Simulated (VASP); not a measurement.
Lu, 1 atom in the cell. It takes space group Pm-3m (No. 221, cubic). The conventional cell has a = 3.251 Å, b = 3.251 Å, c = 3.251 Å, α = 90.00°, β = 90.00°, γ = 90.00°. Within 4.3 Å of Lu (site symmetry m-3m) lie 6 Lu at 3.25 Å. This isn't the form of Lu at room conditions, which is hcp.

| Property | Result |
| --- | --- |
| Program | VASP 6.6.1 |
| Task | single point |
| Functional | revPBE |
| Potentials or basis | VASP PAW PBE potentials, release 64 (Lu) |
| Cutoff | 600 eV |
| k mesh | 10 × 10 × 10 |
| Occupations | fermi-dirac, width 0.1 eV |
| Spin | no spin polarisation |
| Dipole correction | no |
| Further INCAR settings | ALGO = Normal; EDIFF = 1e-06; NBANDS = 18 |

Potentials or basis: VASP PAW PBE potentials, release 64 (Lu).

Launch:

```bash
$ cat potpaw_PBE.64/Lu/POTCAR > POTCAR
$ mpirun -np 1 vasp_std > vasp.out
```

Hardware: 1 thread of Intel Xeon 8481C, on a shared host.

Problem. How long does it take, and how much memory?

Solution. It took 35 s on 1 thread of Intel Xeon 8481C, with other jobs on the host, peak memory 0.19 GiB. Counts: scf iterations 11, k points 56.
